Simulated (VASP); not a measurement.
# Ti3C in VASP: relaxation of the atoms with PBE

Aim: the relaxation of the atoms of Ti3C with PBE.

Program: VASP 6.6.1. These are calculated values, not measurements. Logs are shortened: lines on timing, memory, paths and dates and some standing lists are left out, and cuts for length are marked.

## 1. The cell of the first run

The cell holds a slab with vacuum, 4 atoms: a = 2.908 Å, b = 2.908 Å, c = 19.306 Å, α = 90.00°, β = 90.00°, γ = 90.00°.

## 2. Relaxation of the atoms, PBE

INCAR

```
PREC = Accurate ; ENCUT = 520
EDIFF = 1E-6 ; ISMEAR = 0
SIGMA = 0.1 ; LREAL = False
LASPH = True ; NELM = 80
ALGO = Fast ; ISIF = 2
LWAVE = False ; LCHARG = False
LDIPOL = True ; IDIPOL = 3
DIPOL = 0.5 0.5 0.351 ; GGA = PE
IBRION = 2 ; NSW = 36
EDIFFG = -0.025
```

KPOINTS

```
Automatic mesh
0
Gamma
  9 9 1
```

POSCAR

```
Ti3C
1.0
    2.9075446952      0.0000000000      0.0000000000
    0.0000000000      2.9075446952      0.0000000000
    0.0000000000      0.0000000000     19.3059824261
Ti C
3 1
Selective dynamics
Direct
    0.5000000000      0.5000000000      0.2071896634  F F F
    0.0000000000      0.0000000000      0.3057583540  F F F
    0.5000000000      0.5000000000      0.4043297178  F F F
    0.6666666667      0.8333333333      0.4872055831  F F T
```

Potentials or basis: VASP PAW PBE potentials, release 64 (Ti_sv, C).

Command:

```console
> cat potpaw_PBE.64/Ti_sv/POTCAR potpaw_PBE.64/C/POTCAR > POTCAR
> mpirun -np 1 vasp_std > vasp.out
```

OUTCAR:

```text
PREC = Accurate
   ENCUT = 520
   EDIFF = 1E-6
   ISMEAR = 0
   LREAL = False
   LASPH = True
   NELM = 80
   ISIF = 2
   GGA = PE
   IBRION = 2
   NSW = 36
   EDIFFG = -0.025

 ion  position               nearest neighbor table
   1  0.500  0.500  0.207-   2 2.80   2 2.80   2 2.80   2 2.80
   2  0.000  0.000  0.306-   1 2.80   1 2.80   1 2.80   1 2.80   3 2.80   3 2.80   3 2.80   3 2.80

   3  0.500  0.500  0.404-   4 1.93   2 2.80   2 2.80   2 2.80   2 2.80
   4  0.667  0.833  0.487-   3 1.93

  LATTYP: Found a simple tetragonal cell.
 ALAT       =     2.9075446952
 C/A-ratio  =     6.6399606713

  Lattice vectors:

 A1 = (   2.9075446952,   0.0000000000,   0.0000000000)
 A2 = (   0.0000000000,   2.9075446952,   0.0000000000)
 A3 = (   0.0000000000,   0.0000000000,  19.3059824261)

Analysis of symmetry for initial positions (statically):
=====================================================================
 Subroutine PRICEL returns:
 Original cell was already a primitive cell.

 Routine SETGRP: Setting up the symmetry group for a
 simple tetragonal supercell.

 Subroutine GETGRP returns: Found  1 space group operations
 (whereof  1 operations were pure point group operations)
 out of a pool of 16 trial point group operations.

The static configuration has the point symmetry C_1 .

Analysis of symmetry for dynamics (positions and initial velocities):
=====================================================================
 Subroutine PRICEL returns:
 Original cell was already a primitive cell.

 Routine SETGRP: Setting up the symmetry group for a
 simple tetragonal supercell.

 Subroutine GETGRP returns: Found  1 space group operations
 (whereof  1 operations were pure point group operations)
 out of a pool of 16 trial point group operations.

The dynamic configuration has the point symmetry C_1 .

Analysis of constrained symmetry for selective dynamics:
=====================================================================
 Subroutine PRICEL returns:
 Original cell was already a primitive cell.

 Routine SETGRP: Setting up the symmetry group for a
 simple tetragonal supercell.

 Subroutine GETGRP returns: Found  1 space group operations
 (whereof  1 operations were pure point group operations)
 out of a pool of 16 trial point group operations.

The constrained configuration has the point symmetry C_1 .

 Subroutine INISYM returns: Found  1 space group operations
 (whereof  1 operations are pure point group operations),
 and found     1 'primitive' translations

----------------------------------------------------------------------------------------

                                     Primitive cell

  volume of cell :     163.2092

  direct lattice vectors                    reciprocal lattice vectors
     2.907544695  0.000000000  0.000000000     0.343932804  0.000000000  0.000000000
     0.000000000  2.907544695  0.000000000     0.000000000  0.343932804  0.000000000
     0.000000000  0.000000000 19.305982426     0.000000000  0.000000000  0.051797416

  length of vectors
     2.907544695  2.907544695 19.305982426     0.343932804  0.343932804  0.051797416

  position of ions in fractional coordinates (direct lattice)
     0.500000000  0.500000000  0.207189663
     0.000000000  0.000000000  0.305758354
     0.500000000  0.500000000  0.404329718
     0.666666667  0.833333333  0.487205583

  ion indices of the primitive-cell ions
   primitive index   ion index
                 1           1
                 2           2
                 3           3
                 4           4

----------------------------------------------------------------------------------------

 KPOINTS: Automatic mesh

Automatic generation of k-mesh.
 Grid dimensions read from file:
 generate k-points for:    9    9    1

 Generating k-lattice:

  Cartesian coordinates                     Fractional coordinates (reciprocal lattice)
     0.038214756  0.000000000  0.000000000     0.111111111  0.000000000  0.000000000
     0.000000000  0.038214756  0.000000000     0.000000000  0.111111111  0.000000000
     0.000000000  0.000000000  0.051797416     0.000000000  0.000000000  1.000000000

  Length of vectors
     0.038214756  0.038214756  0.051797416

  Shift w.r.t. Gamma in fractional coordinates (k-lattice)
     0.000000000  0.000000000  0.000000000

 Subroutine IBZKPT returns following result:
 ===========================================

 Found     41 irreducible k-points:

 Following reciprocal coordinates:
            Coordinates               Weight
  0.000000  0.000000  0.000000      1.000000
  0.111111  0.000000  0.000000      2.000000
  0.000000  0.111111  0.000000      2.000000
  0.222222  0.000000  0.000000      2.000000
  0.000000  0.222222  0.000000      2.000000
  0.333333  0.000000  0.000000      2.000000
[... 16 lines left out ...]
  0.111111  0.444444  0.000000      2.000000
  0.222222  0.222222  0.000000      2.000000
 [... further k-points ...]
   k-points           NKPTS =     41   k-points in BZ     NKDIM =     41   number of bands    NBANDS=     24
   number of dos      NEDOS =    301   number of ions     NIONS =      4
   total plane-waves  NPLWV =  82944
   dimension x,y,z NGX =    24 NGY =   24 NGZ =  144
   dimension x,y,z NGXF=    48 NGYF=   48 NGZF=  288
   ions per type =               3   1
   NGX,Y,Z   is equivalent  to a cutoff of  13.72, 13.72, 12.40 a.u.
   NGXF,Y,Z  is equivalent  to a cutoff of  27.45, 27.45, 24.80 a.u.
 SYSTEM =  unknown system
   PREC   = accura    normal or accurate (medium, high low for compatibility)
   ISTART =      0    job   : 0-new  1-cont  2-samecut
   ICHARG =      2    charge: 1-file 2-atom 10-const
   ISPIN  =      1    spin polarized calculation?
   LNONCOLLINEAR =      F non collinear calculations
   LSORBIT =      F    spin-orbit coupling
   LASPH  =      T    aspherical Exc in radial PAW
   ENCUT  =  520.0 eV  38.22 Ry    6.18 a.u.   5.41  5.41 35.90*2*pi/ulx,y,z
   NELM   =     80;   NELMIN=  2; NELMDL= -5     # of ELM steps
   EDIFF  = 0.1E-05   stopping-criterion for ELM
   LREAL  =      F    real-space projection
   EDIFFG = -.3E-01   stopping-criterion for IOM
   NSW    =     36    number of steps for IOM
   IBRION =      2    ionic relax: 0-MD 1-quasi-New 2-CG
   NFREE  =      1    steps in history (QN), initial steepest desc. (CG)
   ISIF   =      2    stress and relaxation
   ISYM   =      2    0-nonsym 1-usesym 2-fastsym
   POTIM  = 0.5000    time-step for ionic-motion
   TEBEG  =    0.0;   TEEND  =   0.0 temperature during run
   PSTRESS=    0.0 pullay stress
   NELECT =      40.0000    total number of electrons
   NUPDOWN=      -1.0000    fix difference up-down
   EMIN   =  10.00;   EMAX   =-10.00  energy-range for DOS
   EFERMI =   0.00;   METHOD = LEGACY
   ISMEAR =     0;   SIGMA  =   0.10  broadening in eV -4-tet -1-fermi 0-gaus
   EFERMI_NEDOS =   21; number of points for ismear=-14 and -15
   IALGO  =     68    algorithm
   IMIX   =      4    mixing-type and parameters
     AMIX     =   0.40;   BMIX     =  1.00
     AMIX_MAG =   1.60;   BMIX_MAG =  1.00
  volume/ion in A,a.u.               =      40.80       275.35
  Fermi-wavevector in a.u.,A,eV,Ry     =   1.024503  1.936030 14.280764  1.049607
  Thomas-Fermi vector in A             =   2.158294
   LORBIT       =      0    0 simple, 1 ext, 2 COOP (PROOUT), +10 PAW based schemes
   GGA     = PE    functional components
   LHFCALC =     F    Hartree Fock is set to
   AEXX    =    0.0000 exact exchange contribution
   IVDW    =     0    specifies the selected vdW correction
   LEPSILON=     F    determine dielectric tensor
   LRPA    =     F    only Hartree local field effects (RPA)
 conjugate gradient relaxation of ions
 non-spin polarized calculation
 RMM-DIIS sequential band-by-band and
 Gauss-broadening in eV      SIGMA  =   0.10
  energy-cutoff  :      520.00
  volume of cell :      163.21
 maximum number of plane-waves:      4439
 NGX is ok and might be reduce to    24

--------------------------------------- Ionic step        1  -------------------------------------------

 number of electron      40.0000013 magnetization

 Free energy of the ion-electron system (eV)
  ---------------------------------------------------
  ext. energy  EPLUGINS =         0.00000000
  ---------------------------------------------------
  free energy    TOTEN  =       -27.34836180 eV

  energy without entropy =      -27.30634041  energy(sigma->0) =      -27.32735111

------------------------ aborting loop EDIFF was not reached (unconverged)  ----------------------------

  FORCE on cell =-STRESS in cart. coord.  units (eV):
  Direction    XX          YY          ZZ          XY          YZ          ZX
  --------------------------------------------------------------------------------------
  -------------------------------------------------------------------------------------
  Total       -0.8604306     -1.2534334     -1.3190985      0.5825036      0.9459508      0.6945208
  in kB       -8.4465963    -12.3045898    -12.9492050      5.7182679      9.2861227      6.8179081
  external PRESSURE =     -11.2334637 kB  Pullay stress =       0.0000000 kB

 VOLUME and BASIS-vectors are now :
 -----------------------------------------------------------------------------
  energy-cutoff  :      520.00
  volume of cell :      163.21
      direct lattice vectors                 reciprocal lattice vectors
     2.907544695  0.000000000  0.000000000     0.343932804  0.000000000  0.000000000
     0.000000000  2.907544695  0.000000000     0.000000000  0.343932804  0.000000000
     0.000000000  0.000000000 19.305982426     0.000000000  0.000000000  0.051797416
[... 124 lines left out ...]
  FREE ENERGIE OF THE ION-ELECTRON SYSTEM (eV)
  ---------------------------------------------------
  free  energy   TOTEN  =       -27.3941134166 eV

  energy  without entropy=      -27.3571297913  energy(sigma->0) =      -27.37562160

 dipolmoment           0.000000      0.000000     -0.116827 electrons x Angstroem

--------------------------------------- Ionic step        5  -------------------------------------------

 number of electron      40.0000013 magnetization

------------------------ aborting loop because EDIFF is reached ----------------------------------------

  FORCE on cell =-STRESS in cart. coord.  units (eV):
  Direction    XX          YY          ZZ          XY          YZ          ZX
  --------------------------------------------------------------------------------------
  -------------------------------------------------------------------------------------
  Total        0.4030001      0.9578756      1.1816709      1.3471177      2.5680324      1.8447124
  in kB        3.9561343      9.4031847     11.6001179     13.2242614     25.2096242     18.1090029
  external PRESSURE =       8.3198123 kB  Pullay stress =       0.0000000 kB
[... 23 lines left out ...]
  energy  without entropy=      -27.5054241383  energy(sigma->0) =      -27.52471851

--------------------------------------- Ionic step        6  -------------------------------------------

 number of electron      40.0000013 magnetization

 dipolmoment           0.000000      0.000000      0.133526 electrons x Angstroem

 Free energy of the ion-electron system (eV)
  ---------------------------------------------------
  ext. energy  EPLUGINS =         0.00000000
  ---------------------------------------------------
  free energy    TOTEN  =       -27.54442201 eV

  energy without entropy =      -27.50604855  energy(sigma->0) =      -27.52523528

 E-fermi :  -0.5572     XC(G=0):  -5.1405

 val. band max:       -0.5630303388   @ k =   0.3333   0.3333   0.0000
 cond. band min:      -0.5570827265   @ k =  -0.2222   0.3333   0.0000
 fundamental gap:      0.0059476124
 Fermi energy:        -0.5571534850

 k-point     1 :       0.0000    0.0000    0.0000
  band No.  band energies     occupation
      1     -57.3854      2.00000
      2     -57.0029      2.00000
      3     -56.5052      2.00000
      4     -33.7893      2.00000
      5     -33.4415      2.00000
      6     -33.4102      2.00000
[... 637 lines left out ...]
     23       0.3091      0.00000
     24       0.6128      0.00000

 [... further k-points ...]

------------------------ aborting loop because EDIFF is reached ----------------------------------------

 vacuum level on the upper side and lower side of the slab       (xc-potential included)         1.370        -1.541

  FORCE on cell =-STRESS in cart. coord.  units (eV):
  Direction    XX          YY          ZZ          XY          YZ          ZX
  --------------------------------------------------------------------------------------
  -------------------------------------------------------------------------------------
  Total        0.4623567      1.0661770      1.2894289      1.3937171      2.6542888      1.9042168
  in kB        4.5388207     10.4663482     12.6579476     13.6817137     26.0563786     18.6931401
  external PRESSURE =       9.2210388 kB  Pullay stress =       0.0000000 kB

 VOLUME and BASIS-vectors are now :
 -----------------------------------------------------------------------------
  energy-cutoff  :      520.00
  volume of cell :      163.21
      direct lattice vectors                 reciprocal lattice vectors
     2.907544695  0.000000000  0.000000000     0.343932804  0.000000000  0.000000000
     0.000000000  2.907544695  0.000000000     0.000000000  0.343932804  0.000000000
     0.000000000  0.000000000 19.305982426     0.000000000  0.000000000  0.051797416
[... 10 lines left out ...]
  FREE ENERGIE OF THE ION-ELECTRON SYSTEM (eV)
  ---------------------------------------------------
  free  energy   TOTEN  =       -27.5444220053 eV

  energy  without entropy=      -27.5060485535  energy(sigma->0) =      -27.52523528

 reached required accuracy - stopping structural energy minimisation

 vacuum level on the upper side and lower side of the slab         6.154         3.153
```

Run time: 46 min. Hardware: 1 thread of Oxide Virtual Turin-like, shared host; peak memory 0.33 GiB.

Results:

- Free energy: -27.5444 eV
- Energy gained by relaxing: 49.0 meV/atom
- Ionic steps: 6
- Band gap on the k mesh: zero (bands 20 and 21 overlap by 0.28 eV)

Step by step:
| step | energy change (eV) | largest force on free atoms (eV/Å) | pressure (GPa) |
| --- | --- | --- | --- |
| 1 | 0.0000 | 1.6317 | -1.12 |
| 2 | -0.1147 | 1.1899 | -0.41 |
| 3 | -0.1887 | 0.4026 | 0.51 |
| 4 | -0.0458 | 2.2500 | 2.94 |
| 5 | -0.1957 | 0.0951 | 0.83 |
| 6 | -0.1961 | 0.0025 | 0.92 |

Final structure:
```cif
data_structure
_symmetry_space_group_name_H-M 'P 1'
_symmetry_Int_Tables_number 1
_cell_length_a 2.9075
_cell_length_b 2.9075
_cell_length_c 19.3060
_cell_angle_alpha 90.000
_cell_angle_beta 90.000
_cell_angle_gamma 90.000
_cell_volume 163.21
loop_
_atom_site_label
_atom_site_type_symbol
_atom_site_fract_x
_atom_site_fract_y
_atom_site_fract_z
_atom_site_occupancy
Ti1 Ti 0.50000 0.50000 0.20719 1
Ti2 Ti 0.00000 0.00000 0.30576 1
Ti3 Ti 0.50000 0.50000 0.40433 1
C1 C 0.66667 0.83333 0.47664 1
```
